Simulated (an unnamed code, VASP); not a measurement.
## Two plane-wave programs on Fe

INCAR

```
ALGO     = All            # electronic algorithm
EDIFF    = 1E-6           # SCF threshold, eV
ENCUT    = 540            # plane-wave cutoff, eV
GGA      = RE             # functional
GGA_COMPAT= F            
ISEARCH  = 1            
ISIF     = 2              # what is computed and relaxed
ISMEAR   = -1             # smearing method
ISPIN    = 2              # spin polarisation
KPAR     = 4            
LASPH    = T              # aspherical terms in the spheres
LCHARG   = F              # write CHGCAR
LMAXMIX  = 4              # l up to which the mixer works
LORBIT   = 11             # projections on sites
LREAL    = F              # projectors in reciprocal space
LWAVE    = F              # write WAVECAR
MAGMOM   = 2.687          # initial moments
NBANDS   = 14             # bands
NELM     = 300            # most SCF steps
PREC     = Accurate       # precision mode
SIGMA    = 0.05           # smearing width, eV
```

Contents of KPOINTS:

```
k-points
0
Gamma
  17 17 17
```

POSCAR

```
Fe
1.0
    0.0000000000      1.7843785044      1.7843785044
    1.7843785044      0.0000000000      1.7843785044
    1.7843785044      1.7843785044      0.0000000000
Fe
1
Direct
    0.0000000000      0.0000000000      0.0000000000
```

Input for the unnamed code:

```yaml
crystal:
  lattice:
    - [0.0, 1.7843785044, 1.7843785044]
    - [1.7843785044, 0.0, 1.7843785044]
    - [1.7843785044, 1.7843785044, 0.0]
  atoms:
    - { symbol: Fe, position: [0.0, 0.0, 0.0], spin: 2.687 }
hamiltonian:
  xc: revpbe
  pseudopotentials:
    kind: paw
    paw:
      Fe: "pseudopotentials/Fe.paw"
basis:
  ecutwfc: 420
  fft_grid_basis: typed
kpoints:
  mp_grid: { grid: [17, 17, 17], shift: [0, 0, 0] }
magnetization:
  spin_polarized: true
scf:
  occupations: { method: fermi_dirac, width: 0.05 }
  lower_state_search: "off"
output:
  stress: true
  write_density: true
  write_potential: true
  elf: true
  volumetric_format: npy
```

Alike in both runs: task single point; functional revPBE; k mesh 17 × 17 × 17; occupations fermi-dirac, width 0.05 eV; collinear spin.

|  | VASP | unnamed code |
| --- | --- | --- |
| version | VASP 6.6.1 | unnamed code |
| potentials or method | VASP PAW PBE potentials, release 64 (Fe) | plane waves (420 eV) with PAW, scalar-relativistic |
| plane-wave cutoff (eV) | 540 | 420 |
| valence electrons in the cell | 8 | 16 |

The unnamed code gave:

- pressure (GPa): 13.8
- net moment per atom (μB): 2.46
- size of the moment on the site where the two differ most (μB): 2.51

Question: Estimate VASP's values.

Answer: Pressure (GPa): 13.8; net moment per atom (μB): 2.48; size of the moment on the site where the two differ most (μB): 2.47.

VASP's potentials were made for PBE, not for revPBE. Site moments also hang on the region over which each program counts them. With one functional, cell and mesh, what is left measures potentials, basis and numerics. VASP's potentials hold 8 valence electrons a cell and the unnamed code's 16, so a difference there can come from the potentials and not from the codes.
